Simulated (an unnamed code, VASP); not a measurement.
**One calculation of Al3Cu2, two programs**

```
Al Cu
1.0
     4.51589    0.00000    0.00000
     0.00000    4.51589    0.00000
     0.00000    0.00000    4.51589
Al Cu
3 2
Direct
  0.50000 0.00000 0.00000
  0.00000 0.50000 0.00000
  0.00000 0.00000 0.50000
  0.50000 0.50000 0.50000
  0.00000 0.00000 0.00000
```

Change from the starting cell: species swapped into the Tl2F3 type (Pm-3m, No. 221).

Alike in both runs: task relaxation of cell and atoms; functional PBE; k mesh 8 × 8 × 8; occupations gaussian, width 0.1 eV; no spin polarisation.

|  | VASP | unnamed code |
| --- | --- | --- |
| version | VASP 6.6.1 | unnamed code |
| potentials or method | VASP PAW PBE potentials, release 64 (Al, Cu), cutoff 600 eV | scalar-relativistic, plane waves, PAW |
| valence electrons in the cell | 31 | 47 |

|  | VASP | unnamed code | unnamed code less VASP |
| --- | --- | --- | --- |
| gap on the k mesh at the Fermi level, each at its own relaxed structure (eV) | none | none | - |
| relaxed volume (Å³/atom) | 18.42 | 18.41 | -0.008 |
| relaxed length of the cell vector where the two differ most (Å) | 4.516 | 4.515 | -0.0006 |

A gap of «none» marks a metal or a gap that the smearing closes. VASP's potentials hold 31 valence electrons a cell and the unnamed code's 47, so a difference there can come from the potentials and not from the codes.

Noted on VASP's run: the relaxation stopped at its first step, so nothing moved.

Time and hardware:

|  | VASP | unnamed code |
| --- | --- | --- |
| wall time | not given | 35 s |
| run on | 1 core | 1 thread |
| processor | Intel Xeon Platinum 8488C (Sapphire Rapids) | Arm Neoverse N1 |
| launch command | `mpirun -np 1 vasp_std > vasp.out` | `dft run input.yaml --threads 1 --pin off --max-ram 2048MiB --backend cpu --events-out ev --progress --plain --runs-dir out` |

Each time is that of a single run on a shared host, so it is rough. The unnamed code's time covers its whole relaxation, of 3 steps. The unnamed code was a development build. These times show the scale of the cost.
